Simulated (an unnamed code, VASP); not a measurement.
# MoS2 in VASP and in the unnamed code

The input INCAR:

```
ALGO = Normal
DIPOL = 0.5 0.5 0.500
EDIFF = 1E-6
ENCUT = 400
GGA = PS
GGA_COMPAT = False
IDIPOL = 3
ISIF = 2
ISMEAR = 0
LASPH = True
LCHARG = True
LDIPOL = True
LELF = True
LREAL = False
LVACPOTAV = True
LVHAR = True
LWAVE = False
NBANDS = 64
NELM = 120
NELMDL = -8
PREC = Accurate
SIGMA = 0.05
```

File KPOINTS:

```
k-points
0
Gamma
  9 9 1
```

The input POSCAR:

```
MoS2
1.0
    3.1409022007      0.0000000000      0.0000000000
   -1.5704511003      2.7201010966      0.0000000000
    0.0000000000      0.0000000000     45.9723659899
S Mo
8 4
Direct
    0.6666666667      0.3333333333      0.1631414838
    0.6666666667      0.3333333333      0.2309549989
    0.3333333333      0.6666666667      0.2998827615
    0.3333333333      0.6666666667      0.3676962766
    0.6666666667      0.3333333333      0.6323037234
    0.6666666667      0.3333333333      0.7001172385
    0.3333333333      0.6666666667      0.7690450011
    0.3333333333      0.6666666667      0.8368585162
    0.3333333333      0.6666666667      0.1970327266
    0.6666666667      0.3333333333      0.3338050338
    0.3333333333      0.6666666667      0.6661949662
    0.6666666667      0.3333333333      0.8029672734
```

Input for the unnamed code:

```yaml
crystal:
  lattice:
    - [3.1409022007, 0.0, 0.0]
    - [-1.5704511003, 2.7201010966, 0.0]
    - [0.0, 0.0, 45.9723659899]
  atoms:
    - { symbol: S, position: [0.6666666667, 0.3333333333, 0.1631414838] }
    - { symbol: Mo, position: [0.3333333333, 0.6666666667, 0.1970327266] }
    - { symbol: S, position: [0.6666666667, 0.3333333333, 0.2309549989] }
    - { symbol: S, position: [0.3333333333, 0.6666666667, 0.2998827615] }
    - { symbol: Mo, position: [0.6666666667, 0.3333333333, 0.3338050338] }
    - { symbol: S, position: [0.3333333333, 0.6666666667, 0.3676962766] }
    - { symbol: S, position: [0.6666666667, 0.3333333333, 0.6323037234] }
    - { symbol: Mo, position: [0.3333333333, 0.6666666667, 0.6661949662] }
    - { symbol: S, position: [0.6666666667, 0.3333333333, 0.7001172385] }
    - { symbol: S, position: [0.3333333333, 0.6666666667, 0.7690450011] }
    - { symbol: Mo, position: [0.6666666667, 0.3333333333, 0.8029672734] }
    - { symbol: S, position: [0.3333333333, 0.6666666667, 0.8368585162] }
basis:
  ecutwfc: 420
kpoints:
  mp_grid: { grid: [9, 9, 1] }
hamiltonian:
  xc: pbesol
scf:
  occupations: { method: gaussian, width: 0.05 }
output:
  forces: true
  stress: true
  eigenvalues: true
  write_density: true
  write_potential: true
  elf: true
  volumetric_format: npy
efield:
  axis: 3
  dipole_correction: true
  ramp_width: 0.04
```

Alike in both runs: task single point; functional PBEsol; k mesh 9 × 9 × 1; occupations gaussian, width 0.05 eV; no spin polarisation.

|  | VASP | unnamed code |
| --- | --- | --- |
| version | VASP 6.6.1 | unnamed code |
| potentials or method | VASP PAW PBE potentials, release 64 (S, Mo_sv) | scalar-relativistic, plane waves, PAW |
| plane-wave cutoff (eV) | 400 | 420 |
| valence electrons in the cell | 104 | 104 |

VASP gave:

| Item | Value |
| --- | --- |
| gap on the k mesh at the Fermi level (eV) | 1.45 |
| least direct gap on the mesh (eV) | 1.78 |

Question: What did the unnamed code give for the same quantities?

Answer: gap on the k mesh at the Fermi level (eV): 1.43; least direct gap on the mesh (eV): 1.77.

VASP's potentials were made for PBE, not for PBEsol. The unnamed code's warnings: xc potential rough in thin density.

Time and hardware:

|  | VASP | unnamed code |
| --- | --- | --- |
| wall time | not given | 26 s |
| run on | 1 core | 2 threads |
| processor | virtual AMD Turin | AMD EPYC 7R43 (Zen 3) |
| launch command | `mpirun -np 1 vasp_std > vasp.out` | `dft run input.yaml --threads 2 --pin off --max-ram 5120MiB --backend cpu --events-out ev --progress --plain --runs-dir out` |

Each run was timed once on a shared host, so it is rough. A run may also have computed things that aren't shown. The unnamed code was a development build.
